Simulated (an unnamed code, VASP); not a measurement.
## Two plane-wave programs on AgSnCl2

INCAR

```
PREC = Accurate ; ENCUT = 630
EDIFF = 1E-7 ; ISMEAR = 0
SIGMA = 0.1 ; LREAL = False
LASPH = True ; NELM = 120
ALGO = Normal ; ISIF = 3
LWAVE = False ; LCHARG = False
GGA = PE ; IBRION = 2
NSW = 90 ; EDIFFG = -0.04
GGA_COMPAT = False ; NELMIN = 4
```

KPOINTS

```
Automatic mesh
0
Gamma
  6 6 4
```

The input POSCAR:

```
AgSnCl2
1.0
    3.6058710800      0.0000000000      0.0000000000
   -1.8029355400      3.1227759500      0.0000000000
    0.0000000000      0.0000000000      5.8544067400
Ag Sn Cl
1 1 2
Direct
    0.0000000000      0.0000000000      0.5000000000
    0.0000000000      0.0000000000      0.0000000000
    0.6666666700      0.3333333300      0.2426012700
    0.3333333300      0.6666666700      0.7573987300
```

Input for the unnamed code:

```yaml
crystal:
  lattice:
    - [3.60587108, 0.0, 0.0]
    - [-1.80293554, 3.12277595, 0.0]
    - [0.0, 0.0, 5.85440674]
  atoms:
    - { symbol: Ag, position: [0.0, 0.0, 0.5] }
    - { symbol: Sn, position: [0.0, 0.0, 0.0] }
    - { symbol: Cl, position: [0.66666667, 0.33333333, 0.24260127] }
    - { symbol: Cl, position: [0.33333333, 0.66666667, 0.75739873] }
basis:
  ecutwfc: 420
kpoints:
  mp_grid: { grid: [6, 6, 4] }
hamiltonian:
  xc: pbe
scf:
  occupations: { method: gaussian, width: 0.1 }
  lower_state_search: "off"
output:
  forces: true
  stress: true
  eigenvalues: true
relax:
  adjacent_minimum: "off"
  f_tol: 0.04
  max_steps: 70
  cell: { stress_tol: 0.4 }
```

Alike in both runs: task relaxation of cell and atoms; functional PBE; k mesh 6 × 6 × 4; occupations gaussian, width 0.1 eV; no spin polarisation.

```csv
,VASP,unnamed code
version,VASP 6.6.1,unnamed code
potentials or method,"VASP PAW PBE potentials, release 64 (Ag_sv_GW, Sn_d, Cl)","scalar-relativistic, plane waves, PAW"
plane-wave cutoff (eV),630,420
valence electrons in the cell,47,47
```

```tsv
	VASP	unnamed code	unnamed code less VASP
gap on the k mesh at the Fermi level, each at its own relaxed structure (eV)	none	none	-
relaxed volume (Å³/atom)	27.32	23.89	-3.431
relaxed length of the cell vector where the two differ most in proportion (Å)	5.690	8.441	+2.7518
```

A gap of «none» marks a metal or a gap that the smearing closes. One of these differences is far larger than is usual between the two programs; its cause wasn't traced.

Noted on VASP's run: the volume moved by over 15 %.

Time and hardware:

- unnamed code: 52 s of wall time on 1 thread of an Arm Neoverse V2, started by `dft run input.yaml --threads 1 --pin off --max-ram 2560MiB --backend cpu --events-out ev --progress --plain --runs-dir out`.

Each run was timed once on a shared host, so it is rough. The unnamed code's time covers its whole relaxation, of 16 steps. The unnamed code was a development build. These times show the scale of the cost.
